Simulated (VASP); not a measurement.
## NaAl8: single point with PBE+D3(BJ)

System: NaAl8, a slab with vacuum.

```
Al Na
1.0
     5.72756    0.00000    0.00000
     0.00000    5.72756    0.00000
     0.00000    0.00000   22.57500
Al Na
16 2
Direct
  0.25000 0.25000 0.11074
  0.75000 0.25000 0.11074
  0.25000 0.75000 0.11074
  0.75000 0.75000 0.11074
  0.00000 0.00000 0.20044
  0.50000 0.00000 0.20044
  0.00000 0.50000 0.20044
  0.50000 0.50000 0.20044
  0.24993 0.24995 0.28730
  0.74998 0.24996 0.28743
  0.24994 0.74992 0.28744
  0.74994 0.74994 0.28730
  0.99985 0.99984 0.37530
  0.49988 0.99986 0.37525
  0.99988 0.49991 0.37524
  0.49974 0.49978 0.37532
  0.74959 0.74944 0.48305
  0.24979 0.24949 0.48310
```

```yaml
Program: VASP 6.6.1
Task: single point
Functional: PBE
Dispersion: D3(BJ)
Potentials_or_basis: VASP PAW PBE potentials, release 64 (Al, Na_pv)
Cutoff: 400 eV
k_mesh: 6 × 6 × 1
Occupations: methfessel-paxton, width 0.1 eV
Spin: no spin polarisation
Dipole_correction: no
Further_INCAR_settings: ALGO = Normal; EDIFF = 1e-06; NBANDS = 46; NELMDL = -8
```

```yaml
Largest_force: 0.020 eV/Å
Band_gap_on_the_k_mesh: zero (bands 31 and 32 overlap by 1.08 eV)
Dispersion_energy_per_atom: -0.243 eV
```

Forces in eV/Å, atoms in the order of the input:
```
Al   0.000  0.000 -0.020
Al   0.000  0.000 -0.014
Al   0.000  0.000 -0.014
Al   0.000  0.000 -0.020
Al   0.000 -0.001  0.014
Al   0.000  0.000  0.014
Al   0.000  0.000  0.013
Al   0.000  0.000  0.014
Al   0.001 -0.001  0.002
Al  -0.002  0.000  0.002
Al   0.000  0.001  0.000
Al  -0.001  0.000  0.002
Al   0.000  0.001  0.001
Al   0.000  0.000  0.004
Al  -0.001 -0.001  0.006
Al   0.002  0.001 -0.001
Na   0.001  0.001  0.000
Na   0.000  0.001 -0.002
```

Levels at points of the mesh, in eV from the Fermi level:
| k point | band 28 | band 29 | band 30 | band 31 | band 32 | band 33 |
| --- | --- | --- | --- | --- | --- | --- |
| (0.00, 0.00, 0.00) | -1.26 | -1.23 | -0.42 | -0.28 | -0.28 | -0.13 |
| (0.50, 0.00, 0.00) | -1.31 | -0.94 | -0.94 | 0.43 | 0.43 | 0.70 |
| (0.00, 0.50, 0.00) | -1.31 | -0.94 | -0.94 | 0.43 | 0.43 | 0.70 |
| (0.50, 0.50, 0.00) | -0.27 | -0.25 | -0.25 | 0.80 | 0.80 | 0.82 |

It took 15 min on 1 thread of Intel(R) Xeon(R) Platinum 8559C (Emerald Rapids), on a shared host, peak memory 0.72 GiB.
